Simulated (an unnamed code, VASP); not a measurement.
# C in VASP and in the unnamed code

```
C
1.0
    -2.45766    0.00000    0.00000
     0.00000    0.00000   -3.52948
     0.00000   -4.25679    0.00000
C
4
Direct
  0.50000 0.00000 0.18781
  0.00000 0.00000 0.67371
  0.00000 0.00000 0.31219
  0.50000 0.00000 0.82629
```

Change from the starting cell: mode 8 frozen in at -0.030 Å and mode 12 at -0.060 Å (largest displacements).

Alike in both runs: task single point; functional PBEsol; dispersion D3(BJ); k mesh 18 × 12 × 10; occupations gaussian, width 0.15 eV; no spin polarisation.

|  | VASP | unnamed code |
| --- | --- | --- |
| version | VASP 6.6.1 | unnamed code |
| potentials or method | VASP PAW PBE potentials, release 64 (C) | scalar-relativistic, plane waves, PAW |
| plane-wave cutoff (eV) | 600 | 520 |
| valence electrons in the cell | 16 | 16 |

The unnamed code gave:

```
gap on the k mesh at the Fermi level (eV)                     : none
pressure (GPa)                                                : 6.0
traceless stress, the component that is largest in VASP (GPa) : 16.30
rms of the force components (eV/Å)                            : 3.490
```

**Question.** What did VASP give for the same quantities?

**Answer.** gap on the k mesh at the Fermi level (eV): none; pressure (GPa): 6.3; traceless stress, the component that is largest in VASP (GPa): 16.78; rms of the force components (eV/Å): 3.495.

VASP's potentials were made for PBE, not for PBEsol, and the unnamed code warns of the same on its side. Atom by atom the forces differ by 0.011 eV/Å (rms over components). A gap of «none» marks a metal or a gap that the smearing closes.

How long it took:

|  | VASP | unnamed code |
| --- | --- | --- |
| wall time | not given | 16 s |
| run on | 1 core | 2 threads |
| processor | Intel Xeon Platinum 8488C (Sapphire Rapids) | Arm Neoverse N1 |
| launch command | `mpirun -np 1 vasp_std > vasp.out` | `dft run input.yaml --threads 2 --pin off --max-ram 4096MiB --backend cpu --events-out ev --progress --plain --runs-dir out` |

Each run was timed once on a host shared with other jobs, which can slow it. A run may also have computed things that aren't shown. The unnamed code was a development build.
